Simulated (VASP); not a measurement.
# Na (P4/nmm) in VASP: notebook

Runs on Na. Level: LDA. Tasks: single point.

Program: VASP 6.6.1. These are calculated values, not measurements. Logs are shortened: lines on timing, memory, paths and dates and some standing lists are left out, and cuts for length are marked.

### 1 The cell of the first run

Symmetry: P4/nmm, No. 129, tetragonal system. Conventional cell: a = 3.621 Å, b = 3.621 Å, c = 5.084 Å, α = 90.00°, β = 90.00°, γ = 90.00°. Na (site symmetry 4mm) has 12 Na at 3.47 to 3.75 Å within 4.6 Å.

### 2 Single point, LDA (atoms displaced along a vibrational mode)

INCAR reads:

```
PREC = Accurate ; ENCUT = 520
EDIFF = 1E-7 ; ISMEAR = 0
SIGMA = 0.15 ; LREAL = F
LASPH = T ; NELM = 60
ALGO = Fast ; ISIF = 2
LWAVE = F ; LCHARG = F
NBANDS = 14
```

KPOINTS reads:

```
regular mesh
0
Gamma
  12 12 10
```

POSCAR reads:

```
Na
1.0
    0.0000000000     -3.6205084948      0.0000000000
   -3.6205084948      0.0000000000      0.0000000000
    0.0000000000      0.0000000000     -5.0841636952
Na
2
Direct
    0.5000000000      0.5000000000      0.5199246142
    0.0000000000      0.0000000000     -0.0199246142
```

Potentials or basis: VASP PAW LDA potentials, release 64 (Na_pv).

Run with:

```
$ cat potpaw_LDA.64/Na_pv/POTCAR > POTCAR
$ mpirun -np 1 vasp_std > vasp.out
```

OUTCAR:

```text
PREC = Accurate
   ENCUT = 520
   EDIFF = 1E-7
   ISMEAR = 0
   LREAL = F
   LASPH = T
   NELM = 60
   ISIF = 2

 ion  position               nearest neighbor table
   1  0.500  0.500  0.520-
   2  0.000  0.000  0.980-

  LATTYP: Found a simple tetragonal cell.
 ALAT       =     3.6205084948
 C/A-ratio  =     1.4042678542

  Lattice vectors:

 A1 = (   0.0000000000,  -3.6205084948,   0.0000000000)
 A2 = (  -3.6205084948,   0.0000000000,   0.0000000000)
 A3 = (   0.0000000000,   0.0000000000,  -5.0841636952)

Analysis of symmetry for initial positions (statically):
=====================================================================
 Subroutine PRICEL returns:
 Original cell was already a primitive cell.

 Routine SETGRP: Setting up the symmetry group for a
 simple tetragonal supercell.

 Subroutine GETGRP returns: Found 16 space group operations
 (whereof  8 operations were pure point group operations)
 out of a pool of 16 trial point group operations.

The static configuration has the point symmetry C_4v.
 The point group associated with its full space group is D_4h.

Analysis of symmetry for dynamics (positions and initial velocities):
=====================================================================
 Subroutine PRICEL returns:
 Original cell was already a primitive cell.

 Routine SETGRP: Setting up the symmetry group for a
 simple tetragonal supercell.

 Subroutine GETGRP returns: Found 16 space group operations
 (whereof  8 operations were pure point group operations)
 out of a pool of 16 trial point group operations.

The dynamic configuration has the point symmetry C_4v.
 The point group associated with its full space group is D_4h.

 Subroutine INISYM returns: Found 16 space group operations
 (whereof  8 operations are pure point group operations),
 and found     1 'primitive' translations

----------------------------------------------------------------------------------------

                                     Primitive cell

  volume of cell :      66.6436

  direct lattice vectors                    reciprocal lattice vectors
     0.000000000 -3.620508495  0.000000000     0.000000000 -0.276204296  0.000000000
    -3.620508495  0.000000000  0.000000000    -0.276204296  0.000000000  0.000000000
     0.000000000  0.000000000 -5.084163695     0.000000000  0.000000000 -0.196689182

  length of vectors
     3.620508495  3.620508495  5.084163695     0.276204296  0.276204296  0.196689182

  position of ions in fractional coordinates (direct lattice)
     0.500000000  0.500000000  0.519924614
     0.000000000  0.000000000  0.980075386

  ion indices of the primitive-cell ions
   primitive index   ion index
                 1           1
                 2           2

----------------------------------------------------------------------------------------

 KPOINTS: regular mesh

Automatic generation of k-mesh.
 Grid dimensions read from file:
 generate k-points for:   12   12   10

 Generating k-lattice:

  Cartesian coordinates                     Fractional coordinates (reciprocal lattice)
     0.000000000 -0.023017025  0.000000000     0.083333333  0.000000000  0.000000000
    -0.023017025  0.000000000  0.000000000     0.000000000  0.083333333  0.000000000
     0.000000000  0.000000000 -0.019668918     0.000000000  0.000000000  0.100000000

  Length of vectors
     0.023017025  0.023017025  0.019668918

  Shift w.r.t. Gamma in fractional coordinates (k-lattice)
     0.000000000  0.000000000  0.000000000

 Subroutine IBZKPT returns following result:
 ===========================================

 Found    168 irreducible k-points:

 Following reciprocal coordinates:
            Coordinates               Weight
  0.000000  0.000000  0.000000      1.000000
  0.083333  0.000000  0.000000      4.000000
  0.166667  0.000000  0.000000      4.000000
  0.250000  0.000000  0.000000      4.000000
  0.333333  0.000000  0.000000      4.000000
  0.416667  0.000000  0.000000      4.000000
[... 16 lines left out ...]
  0.333333  0.333333  0.000000      4.000000
  0.416667  0.333333  0.000000      8.000000
 [... further k-points ...]
   k-points           NKPTS =    168   k-points in BZ     NKDIM =    168   number of bands    NBANDS=     14
   number of dos      NEDOS =    301   number of ions     NIONS =      2
   total plane-waves  NPLWV =  31360
   dimension x,y,z NGX =    28 NGY =   28 NGZ =   40
   dimension x,y,z NGXF=    56 NGYF=   56 NGZF=   80
   ions per type =               2
   NGX,Y,Z   is equivalent  to a cutoff of  12.86, 12.86, 13.08 a.u.
   NGXF,Y,Z  is equivalent  to a cutoff of  25.71, 25.71, 26.16 a.u.
 SYSTEM =  unknown system
   PREC   = accura    normal or accurate (medium, high low for compatibility)
   ISTART =      0    job   : 0-new  1-cont  2-samecut
   ICHARG =      2    charge: 1-file 2-atom 10-const
   ISPIN  =      1    spin polarized calculation?
   LNONCOLLINEAR =      F non collinear calculations
   LSORBIT =      F    spin-orbit coupling
   LASPH  =      T    aspherical Exc in radial PAW
   ENCUT  =  520.0 eV  38.22 Ry    6.18 a.u.   6.73  6.73  9.45*2*pi/ulx,y,z
   NELM   =     60;   NELMIN=  2; NELMDL= -5     # of ELM steps
   EDIFF  = 0.1E-06   stopping-criterion for ELM
   LREAL  =      F    real-space projection
   EDIFFG = 0.1E-05   stopping-criterion for IOM
   NSW    =      0    number of steps for IOM
   IBRION =     -1    ionic relax: 0-MD 1-quasi-New 2-CG
   NFREE  =      0    steps in history (QN), initial steepest desc. (CG)
   ISIF   =      2    stress and relaxation
   ISYM   =      2    0-nonsym 1-usesym 2-fastsym
   POTIM  = 0.5000    time-step for ionic-motion
   TEBEG  =    0.0;   TEEND  =   0.0 temperature during run
   PSTRESS=    0.0 pullay stress
   NELECT =      14.0000    total number of electrons
   NUPDOWN=      -1.0000    fix difference up-down
   EMIN   =  10.00;   EMAX   =-10.00  energy-range for DOS
   EFERMI =   0.00;   METHOD = LEGACY
   ISMEAR =     0;   SIGMA  =   0.15  broadening in eV -4-tet -1-fermi 0-gaus
   EFERMI_NEDOS =   21; number of points for ismear=-14 and -15
   IALGO  =     68    algorithm
   IMIX   =      4    mixing-type and parameters
     AMIX     =   0.40;   BMIX     =  1.00
     AMIX_MAG =   1.60;   BMIX_MAG =  1.00
  volume/ion in A,a.u.               =      33.32       224.87
  Fermi-wavevector in a.u.,A,eV,Ry     =   0.973191  1.839064 12.886080  0.947100
  Thomas-Fermi vector in A             =   2.103550
   LORBIT       =      0    0 simple, 1 ext, 2 COOP (PROOUT), +10 PAW based schemes
   GGA     = CA    functional components
   LHFCALC =     F    Hartree Fock is set to
   AEXX    =    0.0000 exact exchange contribution
   IVDW    =     0    specifies the selected vdW correction
   LEPSILON=     F    determine dielectric tensor
   LRPA    =     F    only Hartree local field effects (RPA)
 non-spin polarized calculation
 RMM-DIIS sequential band-by-band and
 Gauss-broadening in eV      SIGMA  =   0.15
  energy-cutoff  :      520.00
  volume of cell :       66.64
 maximum number of plane-waves:      1844
 NGX is ok and might be reduce to    28

 number of electron      14.0000023 magnetization

 Free energy of the ion-electron system (eV)
  ---------------------------------------------------
  ext. energy  EPLUGINS =         0.00000000
  ---------------------------------------------------
  free energy    TOTEN  =        -2.89893897 eV

  energy without entropy =       -2.88901402  energy(sigma->0) =       -2.89397649

 E-fermi :   0.4738     XC(G=0):  -7.0295

 val. band max:        0.4597047754   @ k =   0.4167   0.3333   0.2000
 cond. band min:       0.5017747247   @ k =   0.2500   0.2500   0.4000
 fundamental gap:      0.0420699493
 Fermi energy:         0.4738191813

 k-point     1 :       0.0000    0.0000    0.0000
  band No.  band energies     occupation
      1     -24.4415      2.00000
      2     -24.4119      2.00000
      3     -24.4119      2.00000
      4     -24.3908      2.00000
      5     -24.3901      2.00000
      6     -24.3901      2.00000
      7      -3.0432      2.00000
      8       2.4281      0.00000
      9       2.9656      0.00000
     10       7.0012      0.00000
     11       8.0318      0.00000
     12       8.0318      0.00000
     13      10.2330      0.00000
     14      12.1765      0.00000

 k-point     2 :       0.0833    0.0000    0.0000
  band No.  band energies     occupation
      1     -24.4405      2.00000
      2     -24.4136      2.00000
      3     -24.4114      2.00000
      4     -24.3922      2.00000
      5     -24.3912      2.00000
      6     -24.3904      2.00000
      7      -2.9604      2.00000
      8       2.4982      0.00000
      9       3.0352      0.00000
     10       6.1217      0.00000
     11       8.0968      0.00000
     12       8.4196      0.00000
     13      10.8891      0.00000
     14      11.1356      0.00000

 k-point     3 :       0.1667    0.0000    0.0000
  band No.  band energies     occupation
      1     -24.4379      2.00000
      2     -24.4181      2.00000
      3     -24.4099      2.00000
      4     -24.3980      2.00000
      5     -24.3927      2.00000
      6     -24.3910      2.00000
      7      -2.7128      2.00000
      8       2.7087      0.00000
      9       3.2099      0.00000
     10       4.8202      0.00000
     11       8.2921      0.00000
     12       8.8113      0.00000
     13       9.6109      0.00000
     14      10.4628      0.00000

 k-point     4 :       0.2500    0.0000    0.0000
  band No.  band energies     occupation
      1     -24.4342      2.00000
      2     -24.4238      2.00000
      3     -24.4076      2.00000
      4     -24.4056      2.00000
      5     -24.3954      2.00000
      6     -24.3922      2.00000
      7      -2.3033      2.00000
      8       3.0211      0.00000
      9       3.0605      0.00000
     10       4.0569      0.00000
     11       8.2110      0.00000
     12       8.6187      0.00000
     13       9.2224      0.00000
     14       9.3046      0.00000

 k-point     5 :       0.3333    0.0000    0.0000
  band No.  band energies     occupation
      1     -24.4309      2.00000
      2     -24.4290      2.00000
      3     -24.4120      2.00000
      4     -24.4048      2.00000
      5     -24.3993      2.00000
      6     -24.3939      2.00000
      7      -1.7361      2.00000
      8       1.9525      0.00000
      9       3.5550      0.00000
     10       4.4231      0.00000
     11       6.9903      0.00000
[... 276 lines left out ...]
 k-point    22 :       0.5000    0.2500    0.0000
  band No.  band energies     occupation
      1     -24.4349      2.00000
      2     -24.4349      2.00000
      3     -24.4119      2.00000
      4     -24.4119      2.00000
      5     -24.4038      2.00000
      6     -24.4038      2.00000
      7       0.5431      0.51357
      8       0.5431      0.51357
      9       5.5896      0.00000
     10       5.5896      0.00000
     11       5.7018      0.00000
     12       5.7018      0.00000
     13       7.1889      0.00000
     14       7.1889      0.00000

 k-point    23 :       0.3333    0.3333    0.0000
  band No.  band energies     occupation
      1     -24.4346      2.00000
      2     -24.4319      2.00000
      3     -24.4161      2.00000
      4     -24.4132      2.00000
      5     -24.4035      2.00000
      6     -24.4018      2.00000
      7      -0.4642      2.00000
      8       2.8887      0.00000
      9       3.4247      0.00000
     10       4.6823      0.00000
     11       6.0738      0.00000
     12       6.6901      0.00000
     13       7.7359      0.00000
     14       8.6323      0.00000

 k-point    24 :       0.4167    0.3333    0.0000
  band No.  band energies     occupation
      1     -24.4374      2.00000
      2     -24.4358      2.00000
      3     -24.4139      2.00000
      4     -24.4124      2.00000
      5     -24.4052      2.00000
      6     -24.4040      2.00000
      7       0.2363      1.97489
      8       2.0328      0.00000
      9       3.8746      0.00000
     10       5.3074      0.00000
     11       5.6278      0.00000
     12       6.6661      0.00000
     13       6.9927      0.00000
     14       8.1493      0.00000

 [... further k-points ...]

------------------------ aborting loop because EDIFF is reached ----------------------------------------

  FORCE on cell =-STRESS in cart. coord.  units (eV):
  Direction    XX          YY          ZZ          XY          YZ          ZX
  --------------------------------------------------------------------------------------
  -------------------------------------------------------------------------------------
  Total        0.0538395      0.0538395      0.0007268      0.0000000      0.0000000      0.0000000
  in kB        1.2943529      1.2943529      0.0174741      0.0000000      0.0000000      0.0000000
  external PRESSURE =       0.8687266 kB  Pullay stress =       0.0000000 kB

 VOLUME and BASIS-vectors are now :
 -----------------------------------------------------------------------------
  energy-cutoff  :      520.00
  volume of cell :       66.64
      direct lattice vectors                 reciprocal lattice vectors
     0.000000000 -3.620508495  0.000000000     0.000000000 -0.276204296  0.000000000
    -3.620508495  0.000000000  0.000000000    -0.276204296  0.000000000  0.000000000
     0.000000000  0.000000000 -5.084163695     0.000000000  0.000000000 -0.196689182

 POSITION                                       TOTAL-FORCE (eV/Angst)
 -----------------------------------------------------------------------------------
     -1.81025     -1.81025     -2.64338        -0.000000     -0.000000      0.166967
      0.00000      0.00000     -4.98286         0.000000      0.000000     -0.166967
 -----------------------------------------------------------------------------------
    total drift:                                0.000000     -0.000000      0.000000

  FREE ENERGIE OF THE ION-ELECTRON SYSTEM (eV)
  ---------------------------------------------------
  free  energy   TOTEN  =        -2.8989389654 eV

  energy  without entropy=       -2.8890140168  energy(sigma->0) =       -2.89397649
```

Wall time 59 s (1 thread of Intel Xeon 6975P-C (Granite Rapids), shared host); peak memory 0.23 GiB.

Results:

| Property | Result |
| --- | --- |
| Free energy | -2.8989 eV |
| Pressure | 0.1 GPa |
| Largest force | 0.167 eV/Å |
| Band gap on the k mesh | zero (bands 7 and 8 overlap by 4.90 eV) |

Forces in eV/Å, atoms in the order of the input:
```
Na   0.000  0.000  0.167
Na   0.000  0.000 -0.167
```

Caveat: the cell differs from its parent crystal (atoms displaced along a vibrational mode).

### 3 Single point, LDA (atoms displaced along a vibrational mode)

INCAR reads:

```
PREC = Accurate
ENCUT = 520
EDIFF = 1E-7
ISMEAR = 0
SIGMA = 0.15
LREAL = False
LASPH = True
NELM = 100
ALGO = Fast
ISIF = 2
LWAVE = False
LCHARG = True
LELF = True
LVHAR = True
NBANDS = 14
```

KPOINTS reads:

```
Automatic mesh
0
Gamma
  12 12 10
```

POSCAR reads:

```
Na
1.0
    0.0000000000     -3.6205084948      0.0000000000
   -3.6205084948      0.0000000000      0.0000000000
    0.0000000000      0.0000000000     -5.0841636952
Na
2
Direct
    0.5000000000      0.5000000000      0.5597935114
    0.0000000000      0.0000000000     -0.0597935114
```

Potentials or basis: VASP PAW LDA potentials, release 64 (Na_pv).

Run with:

```
$ cat potpaw_LDA.64/Na_pv/POTCAR > POTCAR
$ mpirun -np 1 vasp_std > vasp.out
```

Wall time 69 s (1 thread of Intel Xeon 6975P-C (Granite Rapids), shared host); peak memory 0.23 GiB.

It converged, with:

```yaml
Free_energy: -2.7609 eV
Pressure: 0.8 GPa
Largest_force: 0.517 eV/Å
Band_gap_on_the_k_mesh: zero (bands 7 and 8 overlap by 4.35 eV)
```

Forces in eV/Å, atoms in the order of the input:
```
Na   0.000  0.000  0.517
Na   0.000  0.000 -0.517
```

Stress tensor (GPa, compression positive):
```
1.04 0.00 0.00
0.00 1.04 0.00
0.00 0.00 0.43
```

Levels at points of the mesh, in eV from the Fermi level:
| k point | band 4 | band 5 | band 6 | band 7 | band 8 | band 9 | band 10 | band 11 |
| --- | --- | --- | --- | --- | --- | --- | --- | --- |
| (0.00, 0.00, 0.00) | -24.91 | -24.91 | -24.91 | -3.53 | 2.07 | 2.40 | 6.38 | 7.50 |
| (0.50, 0.00, 0.00) | -24.92 | -24.92 | -24.92 | -0.64 | -0.64 | 4.63 | 4.63 | 5.33 |
| (0.50, 0.50, 0.00) | -24.93 | -24.92 | -24.92 | 1.79 | 1.79 | 2.44 | 2.44 | 6.80 |
| (0.00, 0.00, 0.50) | -24.92 | -24.91 | -24.91 | -2.37 | -1.66 | 7.20 | 8.10 | 8.34 |
| (0.50, 0.00, 0.50) | -24.92 | -24.91 | -24.91 | 0.42 | 0.42 | 1.22 | 1.22 | 10.39 |
| (0.50, 0.50, 0.50) | -24.94 | -24.92 | -24.92 | 2.69 | 2.69 | 3.24 | 3.24 | 3.59 |

Caveat: the cell differs from its parent crystal (atoms displaced along a vibrational mode).

### 4 Single point, LDA (atoms displaced along a vibrational mode)

INCAR reads:

```
SYSTEM = Na
PREC     = Accurate       ! precision mode
ENCUT    = 520            ! plane-wave cutoff, eV
EDIFF    = 1E-7           ! SCF threshold, eV
ISMEAR   = 0              ! smearing method
SIGMA    = 0.15           ! smearing width, eV
LREAL    = .False.        ! projectors in reciprocal space
LASPH    = .True.         ! aspherical terms in the spheres
NELM     = 80             ! most SCF steps
ALGO     = Fast           ! electronic algorithm
ISIF     = 2              ! what is computed and relaxed
LWAVE    = .False.        ! write WAVECAR
LCHARG   = .True.         ! write CHGCAR
LELF     = .True.         ! ELF
LVHAR    = .True.       
NBANDS   = 14             ! bands
```

KPOINTS reads:

```
regular mesh
0
Gamma
  12 12 10
  0 0 0
```

POSCAR reads:

```
Na
1.0
    0.0000000000     -3.6205084948      0.0000000000
   -3.6205084948      0.0000000000      0.0000000000
    0.0000000000      0.0000000000     -5.0841636952
Na
2
Direct
    0.5000000000      0.5000000000      0.5398688973
    0.0000000000      0.0000000000     -0.0398688973
```

Run with:

```
$ cat potpaw_LDA.64/Na_pv/POTCAR > POTCAR
$ mpirun -np 1 vasp_std > vasp.out
```

Wall time 75 s (1 thread of Intel Xeon 6975P-C (Granite Rapids), shared host); peak memory 0.23 GiB.

It converged, with:

| Property | Result |
| --- | --- |
| Free energy | -2.8477 eV |
| Pressure | 0.4 GPa |
| Largest force | 0.340 eV/Å |
| Band gap on the k mesh | zero (bands 7 and 8 overlap by 4.62 eV) |

Forces on the atoms (eV/Å):
```
Na   0.000  0.000  0.340
Na   0.000  0.000 -0.340
```

Stress tensor (GPa, compression positive):
```
0.47 0.00 0.00
0.00 0.47 0.00
0.00 0.00 0.19
```

Levels at points of the mesh, in eV from the Fermi level:
```csv
k point,band 5,band 6,band 7,band 8,band 9,band 10
"(0.00, 0.00, 0.00)",-24.88,-24.88,-3.52,2.00,2.45,6.47
"(0.50, 0.00, 0.00)",-24.89,-24.89,-0.64,-0.64,4.55,4.55
"(0.50, 0.50, 0.00)",-24.90,-24.90,1.83,1.83,2.43,2.43
"(0.00, 0.00, 0.50)",-24.88,-24.88,-2.26,-1.78,7.46,8.25
"(0.50, 0.00, 0.50)",-24.89,-24.89,0.50,0.50,1.12,1.12
"(0.50, 0.50, 0.50)",-24.90,-24.90,2.84,2.84,3.24,3.24
```

Caveat: the cell differs from its parent crystal (atoms displaced along a vibrational mode).

### 5 Overview

```csv
cell,gap on the mesh (eV),pressure (GPa),largest force (eV/Å)
"as given, atomic positions A",none,0.1,0.17
"as given, atomic positions B",none,0.8,0.52
"as given, atomic positions C",none,0.4,0.34
```

Alike in all rows: task single point; level LDA; potentials or basis VASP PAW LDA potentials, release 64 (Na_pv); no spin polarisation; k mesh 12 × 12 × 10; cutoff (eV) 520; smearing gaussian 0.15 eV.

Total energies depend on the potentials used, so only differences within one code and one set of settings carry meaning.

The gap in the log of VASP goes by the Fermi energy; the results here count the filled bands.